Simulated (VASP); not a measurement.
# W8S15 (a cell with a defect) in VASP: a series of runs, part 2 of 2

VASP 6.6.1.

## (3) Single point, PBEsol, collinear spin

Contents of INCAR:

```
PREC = Accurate ; ENCUT = 350
EDIFF = 1E-5 ; ISMEAR = 0
SIGMA = 0.03 ; LREAL = Auto
LASPH = True ; NELM = 120
ALGO = Normal ; ISIF = 2
LWAVE = False ; LCHARG = False
ISPIN = 2 ; MAGMOM = 0 0 0 0 1 1 1 0 0 0 0 0 0 0 0 0 0 0 0 0 0 0 0
LORBIT = 11 ; LMAXMIX = 4
GGA = PS ; NBANDS = 122
NELECT = 203.0 ; ISYM = 0
KPAR = 4
```

Contents of KPOINTS:

```
Automatic mesh
0
Gamma
  3 3 2
```

Contents of POSCAR:

```
W8S15                                   
1.0
    6.3064000000      0.0000000000      0.0000000000
   -3.1532000000      5.4615026064      0.0000000000
    0.0000000000      0.0000000000     12.3230000000
  W               S             
     8    15
Direct
     0.1658915479404185    0.3329142294068497    0.2501673716656141
     0.1632905188394831    0.8314537808029491    0.2505477360184241
     0.6667537404982316    0.3351897470361300    0.2506463408431440
     0.6671305531384129    0.8318245467260758    0.2506274989989548
     0.3329190373170652    0.1657553484555188    0.7515429065886876
     0.3331869797724594    0.6687572997296664    0.7515870576458396
     0.8307327623396757    0.1656347363152204    0.7516125761164321
     0.8323082977764743    0.6668559660993343    0.7508434462889227
     0.1657632981175212    0.8334911565075918    0.6234490506398375
     0.6654770392340266    0.3330407900764021    0.6236363250656728
     0.6655692786176666    0.8335389009968778    0.6234891175400554
     0.3328063623407955    0.1657043596978165    0.1235221425384370
     0.3330621029448252    0.6669965122627124    0.1234960091803891
     0.8316365550537976    0.1660212301000560    0.1236134399841247
     0.8322245107962026    0.6661223923953459    0.1230343577819980
     0.1657361202885041    0.3336228310378676    0.8743823034863669
     0.1666171298373816    0.8340361910979474    0.8780009633686688
     0.6649706439498787    0.3322393452921747    0.8778320031836909
     0.6652114448867131    0.8340545391034857    0.8779794329307964
     0.3323180223767516    0.1656405052871318    0.3773523708337730
     0.3327252218446770    0.6666132481314357    0.3773691364172266
     0.8322111121052309    0.1662454178040865    0.3774643102890941
     0.8325247199837940    0.6662299256373163    0.3785491025938527
```

Potentials or basis: VASP PAW PBE potentials, release 64 (W_sv, S).

Run with:

```console
$ cat potpaw_PBE.64/W_sv/POTCAR potpaw_PBE.64/S/POTCAR > POTCAR
$ mpirun -np 4 vasp_std > vasp.out
```

Wall time 8 min (4 MPI ranks of Intel Xeon Platinum 8259CL at 2.50GHz (Skylake/Cascade Lake), shared host); peak memory 0.66 GiB.

It converged, with:

```yaml
Free_energy: -186.8115 eV
Largest_force: 0.598 eV/Å
Net_moment: 0.33 μB per cell
Site_moments: W +0.00, -0.00, +0.08, +0.09 (each value once); S +0.00, -0.00 (each value once) μB
Valence_electrons_inside_the_program's_atomic_spheres: W 12.10, 12.11, 12.04, 12.09 (each value once); S 3.71, 3.72 (each value once)
```

Forces on the atoms (eV/Å):
```
W   -0.003 -0.001  0.058
W    0.195  0.119  0.031
W    0.008 -0.215  0.034
W   -0.203  0.106  0.036
W   -0.530  0.273 -0.035
W    0.013 -0.585 -0.022
W    0.510  0.289 -0.053
W    0.004  0.017 -0.397
S   -0.128 -0.071  0.129
S    0.005  0.150  0.110
S    0.122 -0.075  0.126
S   -0.013  0.002 -0.095
S   -0.006 -0.008 -0.090
S    0.014  0.000 -0.102
S    0.008  0.000 -0.060
S    0.005  0.002  0.182
S    0.190  0.106 -0.036
S    0.006 -0.208 -0.015
S   -0.195  0.098 -0.028
S   -0.007  0.016  0.077
S    0.001 -0.013  0.071
S    0.008  0.000  0.060
S   -0.006 -0.003  0.019
```

Levels at points of the mesh, in eV from the Fermi level:
Spin up:
```
           k point  band 97  band 98  band 99  band 100  band 101  band 102  band 103  band 104  band 105  band 106
(0.00, 0.00, 0.00)    -2.11    -2.06    -2.06     -1.08     -0.85      0.28      0.29      1.11      1.11      1.13
(0.00, 0.00, 0.50)    -2.06    -2.06    -1.61     -1.07     -0.94      0.28      0.28      1.11      1.11      1.13
```
Spin down:
| k point | band 97 | band 98 | band 99 | band 100 | band 101 | band 102 | band 103 | band 104 | band 105 | band 106 |
| --- | --- | --- | --- | --- | --- | --- | --- | --- | --- | --- |
| (0.00, 0.00, 0.00) | -2.11 | -2.03 | -2.03 | -1.02 | -0.83 | 0.36 | 0.36 | 1.11 | 1.11 | 1.13 |
| (0.00, 0.00, 0.50) | -2.03 | -2.03 | -1.60 | -1.03 | -0.89 | 0.35 | 0.36 | 1.11 | 1.11 | 1.13 |

Caveat: the k points lie up to 0.38 Å⁻¹ apart; the cell is charged against a uniform background, so pressure and absolute levels hang on convention; the PAW data sets were made with another functional, which shifts forces and pressure a little; spin-orbit coupling is left out, which moves the levels of the heavy elements.

## (4) Single point, LDA, collinear spin

Edit INCAR of step 3 so:

```diff
@@ -7,4 +7,4 @@
 ISPIN = 2 ; MAGMOM = 0 0 0 0 1 1 1 0 0 0 0 0 0 0 0 0 0 0 0 0 0 0 0
-LORBIT = 11 ; LMAXMIX = 4
-GGA = PS ; NBANDS = 122
+LORBIT = 11 ; NUPDOWN = 3
+LMAXMIX = 4 ; NBANDS = 122
 NELECT = 203.0 ; ISYM = 0
```

KPOINTS is that of step 3.

POSCAR is that of step 3.

Potentials or basis: VASP PAW LDA potentials, release 64 (W_sv, S).

Run with:

```console
$ cat potpaw_LDA.64/W_sv/POTCAR potpaw_LDA.64/S/POTCAR > POTCAR
$ mpirun -np 4 vasp_std > vasp.out
```

OUTCAR:

```text
PREC = Accurate
   ENCUT = 350
   EDIFF = 1E-5
   ISMEAR = 0
   LREAL = Auto
   LASPH = True
   NELM = 120
   ISIF = 2
   ISPIN = 2
   LORBIT = 11
   NUPDOWN = 3
   NELECT = 203.0
   ISYM = 0

 ion  position               nearest neighbor table
   1  0.166  0.333  0.250-  14 2.40  12 2.40  13 2.40  20 2.40  21 2.40  22 2.40   3 3.15   2 3.15
                             4 3.15   4 3.15   2 3.15   3 3.15
   2  0.163  0.831  0.251-  15 2.40  23 2.40  20 2.40  21 2.40  12 2.40  13 2.40   4 3.13   3 3.13
                             1 3.15   1 3.15   3 3.18   4 3.18
   3  0.667  0.335  0.251-  15 2.40  23 2.40  20 2.40  22 2.40  14 2.40  12 2.40   2 3.13   4 3.13
                             1 3.15   1 3.15   4 3.18   2 3.18
   4  0.667  0.832  0.251-  15 2.40  23 2.40  21 2.40  22 2.40  14 2.40  13 2.40   2 3.13   3 3.13
                             1 3.15   1 3.15   3 3.18   2 3.18
   5  0.333  0.166  0.752-  16 2.37  17 2.39  18 2.39  10 2.40   9 2.41   6 3.14   7 3.14   8 3.15
                             8 3.15   7 3.17   6 3.17
   6  0.333  0.669  0.752-  16 2.37  17 2.39  19 2.39   9 2.41  11 2.41   5 3.14   7 3.14   8 3.15
                             8 3.15   7 3.17   5 3.17
   7  0.831  0.166  0.752-  16 2.37  19 2.39  18 2.39  11 2.40  10 2.41   6 3.14   5 3.14   8 3.15
                             8 3.16   5 3.17   6 3.17
   8  0.832  0.667  0.751-  11 2.40  10 2.40   9 2.40  19 2.41  18 2.41  17 2.41   7 3.15   5 3.15
                             6 3.15   6 3.15   5 3.15   7 3.16
   9  0.166  0.833  0.623-   8 2.40   6 2.41   5 2.41
  10  0.665  0.333  0.624-   8 2.40   5 2.40   7 2.41
  11  0.666  0.834  0.623-   8 2.40   7 2.40   6 2.41
  12  0.333  0.166  0.124-   1 2.40   3 2.40   2 2.40
  13  0.333  0.667  0.123-   1 2.40   4 2.40   2 2.40
  14  0.832  0.166  0.124-   1 2.40   3 2.40   4 2.40
  15  0.832  0.666  0.123-   4 2.40   2 2.40   3 2.40
  16  0.166  0.334  0.874-   7 2.37   5 2.37   6 2.37
  17  0.167  0.834  0.878-   5 2.39   6 2.39   8 2.41
  18  0.665  0.332  0.878-   5 2.39   7 2.39   8 2.41
  19  0.665  0.834  0.878-   7 2.39   6 2.39   8 2.41
  20  0.332  0.166  0.377-   2 2.40   3 2.40   1 2.40
  21  0.333  0.667  0.377-   4 2.40   2 2.40   1 2.40
  22  0.832  0.166  0.377-   3 2.40   4 2.40   1 2.40
  23  0.833  0.666  0.379-   2 2.40   4 2.40   3 2.40

IMPORTANT INFORMATION: All symmetrisations will be switched off!
NOSYMM: (Re-)initialisation of all symmetry stuff for point group C_1.

----------------------------------------------------------------------------------------

                                     Primitive cell

  volume of cell :     424.4339

  direct lattice vectors                    reciprocal lattice vectors
     6.306400000  0.000000000  0.000000000     0.158569073  0.091549897  0.000000000
    -3.153200000  5.461502606  0.000000000     0.000000000  0.183099794  0.000000000
     0.000000000  0.000000000 12.323000000     0.000000000  0.000000000  0.081149071

  length of vectors
     6.306400000  6.306400000 12.323000000     0.183099794  0.183099794  0.081149071

  position of ions in fractional coordinates (direct lattice)
     0.165891548  0.332914229  0.250167372
     0.163290519  0.831453781  0.250547736
     0.666753740  0.335189747  0.250646341
     0.667130553  0.831824547  0.250627499
     0.332919037  0.165755348  0.751542907
     0.333186980  0.668757300  0.751587058
[... 15 lines left out ...]
     0.832211112  0.166245418  0.377464310
     0.832524720  0.666229926  0.378549103

  ion indices of the primitive-cell ions
   primitive index   ion index
                 1           1
                 2           2
                 3           3
                 4           4
                 5           5
                 6           6
[... 15 lines left out ...]
                22          22
                23          23
[... 74 lines left out ...]
   IALGO  =     38    algorithm
   IMIX   =      4    mixing-type and parameters
     AMIX     =   0.40;   BMIX     =  1.00
     AMIX_MAG =   1.60;   BMIX_MAG =  1.00
  volume/ion in A,a.u.               =      18.45       124.53
  Fermi-wavevector in a.u.,A,eV,Ry     =   1.280276  2.419370 22.301386  1.639106
  Thomas-Fermi vector in A             =   2.412713
   LORBIT       =     11    0 simple, 1 ext, 2 COOP (PROOUT), +10 PAW based schemes
   GGA     = CA    functional components
   LHFCALC =     F    Hartree Fock is set to
   AEXX    =    0.0000 exact exchange contribution
   IVDW    =     0    specifies the selected vdW correction
   LEPSILON=     F    determine dielectric tensor
   LRPA    =     F    only Hartree local field effects (RPA)
 spin polarized calculation
 Gauss-broadening in eV      SIGMA  =   0.03
  energy-cutoff  :      350.00
  volume of cell :      424.43
 maximum number of plane-waves:      6374
 NGX is ok and might be reduce to    40
   NGX = 19   NGY = 19   NGZ = 37

 number of electron     203.0000012 magnetization       3.0000000

 Free energy of the ion-electron system (eV)
  ---------------------------------------------------
  ext. energy  EPLUGINS =         0.00000000
  ---------------------------------------------------
  free energy    TOTEN  =      -193.00053374 eV

  energy without entropy =     -192.99473762  energy(sigma->0) =     -192.99763568

 E-fermi :   6.6075     XC(G=0): -11.0599

 val. band max:        7.9392919155   @ k =  -0.3333   0.3333   0.5000
 cond. band min:       6.6307424718   @ k =   0.3333   0.3333   0.0000
 fundamental gap:     -1.3085494437
 Fermi energy:         7.9472616976

 spin component 1

 k-point     1 :       0.0000    0.0000    0.0000
  band No.  band energies     occupation
      1     -67.4074      1.00000
      2     -67.3908      1.00000
      3     -67.3908      1.00000
      4     -67.3524      1.00000
      5     -67.0132      1.00000
      6     -66.7904      1.00000
[... 1149 lines left out ...]
    112       8.9113      0.00000
    113       8.9548      0.00000
 Fermi energy:         6.6074748819

 spin component 2

 k-point     1 :       0.0000    0.0000    0.0000
  band No.  band energies     occupation
      1     -67.3868      1.00000
      2     -67.3707      1.00000
      3     -67.3706      1.00000
      4     -67.3109      1.00000
      5     -66.9981      1.00000
      6     -66.5770      1.00000
[... 1149 lines left out ...]
    112       8.9537      0.00000
    113       8.9917      0.00000
 [bands above 113 left out]

------------------------ aborting loop because EDIFF is reached ----------------------------------------

  FORCE on cell =-STRESS in cart. coord.  units (eV):
  Direction    XX          YY          ZZ          XY          YZ          ZX
  --------------------------------------------------------------------------------------
  -------------------------------------------------------------------------------------
  Total        0.5059773      0.5581521      4.9949889      0.0002934      0.0049582     -0.0047626
  in kB        1.9099917      2.1069442     18.8553676      0.0011077      0.0187164     -0.0179783
  external PRESSURE =       7.6241011 kB  Pullay stress =       0.0000000 kB

 VOLUME and BASIS-vectors are now :
 -----------------------------------------------------------------------------
  energy-cutoff  :      350.00
  volume of cell :      424.43
      direct lattice vectors                 reciprocal lattice vectors
     6.306400000  0.000000000  0.000000000     0.158569073  0.091549897  0.000000000
    -3.153200000  5.461502606  0.000000000     0.000000000  0.183099794  0.000000000
     0.000000000  0.000000000 12.323000000     0.000000000  0.000000000  0.081149071

 POSITION                                       TOTAL-FORCE (eV/Angst)
 -----------------------------------------------------------------------------------
     -0.00357      1.81821      3.08281        -0.007472     -0.004420     -0.006982
     -1.59196      4.54099      3.08750        -0.035343     -0.018311     -0.014285
      3.14790      1.83064      3.08871         0.004863      0.052996     -0.012643
      1.58428      4.54301      3.08848         0.034492     -0.021265     -0.009982
      1.57686      0.90527      9.26126        -0.001750     -0.002405      0.076894
     -0.00752      3.65242      9.26181         0.008912     -0.001501      0.077318
[... 15 lines left out ...]
      4.72405      0.90795      4.65149        -0.015335     -0.013737     -0.195624
      3.14948      3.63862      4.66486        -0.006233     -0.004018     -0.178160
 -----------------------------------------------------------------------------------
    total drift:                                0.001362      0.002079     -0.011493

  FREE ENERGIE OF THE ION-ELECTRON SYSTEM (eV)
  ---------------------------------------------------
  free  energy   TOTEN  =      -193.0005337384 eV

  energy  without entropy=     -192.9947376219  energy(sigma->0) =     -192.99763568

 total charge

# of ion       s       p       d       tot
------------------------------------------
    1        2.324   6.332   3.471  12.127
    2        2.327   6.333   3.466  12.126
    3        2.327   6.333   3.465  12.126
    4        2.327   6.333   3.465  12.126
    5        2.317   6.295   3.468  12.080
    6        2.317   6.295   3.468  12.079
[... 15 lines left out ...]
   22        1.359   2.364   0.000   3.723
   23        1.360   2.361   0.000   3.720
--------------------------------------------------
tot         38.926  86.032  27.718 152.676

 magnetization (x)

# of ion       s       p       d       tot
------------------------------------------
    1        0.002   0.001   0.091   0.094
    2        0.003   0.001   0.043   0.047
    3        0.003   0.001   0.043   0.047
    4        0.003   0.001   0.043   0.047
    5        0.012   0.021   0.474   0.507
    6        0.012   0.021   0.476   0.509
[... 15 lines left out ...]
   22        0.001   0.005   0.000   0.006
   23        0.002   0.003   0.000   0.005
--------------------------------------------------
tot          0.067   0.319   1.677   2.062
```

Run time: 7 min. Hardware: 4 MPI ranks of Intel Xeon Platinum 8259CL at 2.50GHz (Skylake/Cascade Lake), shared host; peak memory 0.53 GiB.

What came out:

- Free energy: -193.0005 eV
- Largest force: 0.197 eV/Å
- Net moment: 3.00 μB per cell
- Site moments: W +0.09, +0.05, +0.51, +0.03 (each value once); S +0.04, +0.01, +0.02, +0.03 (each value once) μB
- Valence electrons inside the program's atomic spheres: W 12.13, 12.08, 12.10 (each value once); S 3.72, 3.73 (each value once)

Forces in eV/Å, atoms in the order of the input:
```
W   -0.007 -0.004 -0.007
W   -0.035 -0.018 -0.014
W    0.005  0.053 -0.013
W    0.034 -0.021 -0.010
W   -0.002 -0.002  0.077
W    0.009 -0.002  0.077
W   -0.014  0.009  0.063
W    0.004 -0.001  0.025
S   -0.001  0.000  0.189
S    0.003  0.003  0.179
S   -0.002 -0.004  0.185
S   -0.003 -0.003  0.179
S   -0.007  0.003  0.184
S    0.005 -0.006  0.172
S    0.008  0.000  0.177
S    0.005 -0.001 -0.186
S    0.014  0.007 -0.188
S    0.005 -0.013 -0.174
S   -0.018  0.000 -0.181
S    0.017  0.002 -0.179
S    0.001  0.015 -0.184
S   -0.015 -0.014 -0.196
S   -0.006 -0.004 -0.178
```

Caveat: the k points lie up to 0.38 Å⁻¹ apart; the cell is charged against a uniform background, so pressure and absolute levels hang on convention; spin-orbit coupling is left out, which moves the levels of the heavy elements; the total moment is fixed, so each spin has its own Fermi level.

## (5) Summary

```tsv
task	level	potentials or basis	fixed moment (μB)	cell	moment (μB)	largest force (eV/Å)
relaxation of the atoms	PBEsol	VASP PAW PBE potentials, release 64 (W_sv, S)	3	atoms relaxed, atomic positions A	3.00	0.02
single point	PBEsol	VASP PAW PBE potentials, release 64 (W_sv, S)	-	as given, atomic positions B	0.33	0.60
single point	LDA	VASP PAW LDA potentials, release 64 (W_sv, S)	3	as given, atomic positions B	3.00	0.20
```

Alike in all rows: spin collinear; k mesh 3 × 3 × 2; cutoff (eV) 350; smearing gaussian 0.03 eV.

Caveats: all runs use coarse meshes; the cell is charged against a uniform background, so pressure and absolute levels hang on convention; spin-orbit coupling is left out, which moves the levels of the heavy elements; the PAW data sets were made with another functional, which shifts forces and pressure a little (at least some runs); the total moment is fixed, so each spin has its own Fermi level (at least some runs).

Total energies depend on the potentials used, so only differences within one code and one set of settings carry meaning.
